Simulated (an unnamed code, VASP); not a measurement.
One calculation of Na3Cl, two programs

Contents of INCAR:

```
SYSTEM = Na3Cl
  PREC = Accurate
  ENCUT = 520
  EDIFF = 1E-7
  ISMEAR = 0
  SIGMA = 0.1
  LREAL = .False.
  LASPH = .True.
  NELM = 100
  ALGO = Normal
  ISIF = 2
  LWAVE = .False.
  LCHARG = .False.
  GGA = PS
  NBANDS = 22
```

Contents of KPOINTS:

```
regular mesh
0
Gamma
  12 12 4
  0 0 0
```

Contents of POSCAR:

```
Na3Cl
1.0
    3.4642776062      0.0000000000     -0.0250324694
    0.0000000000      3.4012083344      0.0000000000
   -0.0681164104      0.0000000000      9.3136383752
Na Cl
3 1
Direct
   -0.0073016155      0.0000000000      0.4990891147
    0.5046199897      0.5000000000      0.8265581286
    0.4950235032      0.5000000000      0.1772606636
    0.0076581226      0.0000000000     -0.0029079069
```

Input for the unnamed code:

```yaml
crystal:
  lattice:
    - [3.4642776062, 0.0, -0.0250324694]
    - [0.0, 3.4012083344, 0.0]
    - [-0.0681164104, 0.0, 9.3136383752]
  atoms:
    - { symbol: Na, position: [-0.0073016155, 0.0, 0.4990891147] }
    - { symbol: Na, position: [0.5046199897, 0.5, 0.8265581286] }
    - { symbol: Na, position: [0.4950235032, 0.5, 0.1772606636] }
    - { symbol: Cl, position: [0.0076581226, 0.0, -0.0029079069] }
basis:
  ecutwfc: 420
kpoints:
  mp_grid: { grid: [12, 12, 4] }
hamiltonian:
  xc: pbesol
scf:
  occupations: { method: gaussian, width: 0.1 }
output:
  forces: true
  stress: true
  eigenvalues: true
  populations: true
```

Alike in both runs: task single point; functional PBEsol; k mesh 12 × 12 × 4; occupations gaussian, width 0.1 eV; no spin polarisation.

```csv
,VASP,unnamed code
version,VASP 6.6.1,unnamed code
potentials or method,"VASP PAW PBE potentials, release 64 (Na_pv, Cl)","scalar-relativistic, plane waves, PAW"
plane-wave cutoff (eV),520,420
valence electrons in the cell,28,34
```

VASP gave:

| Item | Value |
| --- | --- |
| gap on the k mesh at the Fermi level (eV) | none |
| pressure (GPa) | 0.9 |
| traceless stress, the component that is largest in VASP (GPa) | 0.38 |
| rms of the force components (eV/Å) | 0.048 |

Task: What did the unnamed code give for the same quantities?

Result: gap on the k mesh at the Fermi level (eV): none; pressure (GPa): 0.9; traceless stress, the component that is largest in VASP (GPa): 0.38; rms of the force components (eV/Å): 0.046.

VASP's potentials were made for PBE, not for PBEsol. Atom by atom the forces differ by 0.002 eV/Å (rms over components). A gap of «none» marks a metal or a gap that the smearing closes. VASP's potentials hold 28 valence electrons a cell and the unnamed code's 34, so a difference there can come from the potentials and not from the codes.

Run times:

|  | unnamed code | VASP |
| --- | --- | --- |
| wall time | 83 s | not given |
| run on | 1 thread | 1 core |
| processor | not recorded | AMD EPYC 9R45 (Zen 5) |
| launch command | `dft run input.yaml --threads 1 --pin off --max-ram 1331MiB --backend cpu --events-out ev --progress --plain --runs-dir out` | `mpirun -np 1 vasp_std > vasp.out` |

Each time is that of a single run on a host shared with other jobs, which can slow it. A time includes anything else that the run computed. The unnamed code was a development build.
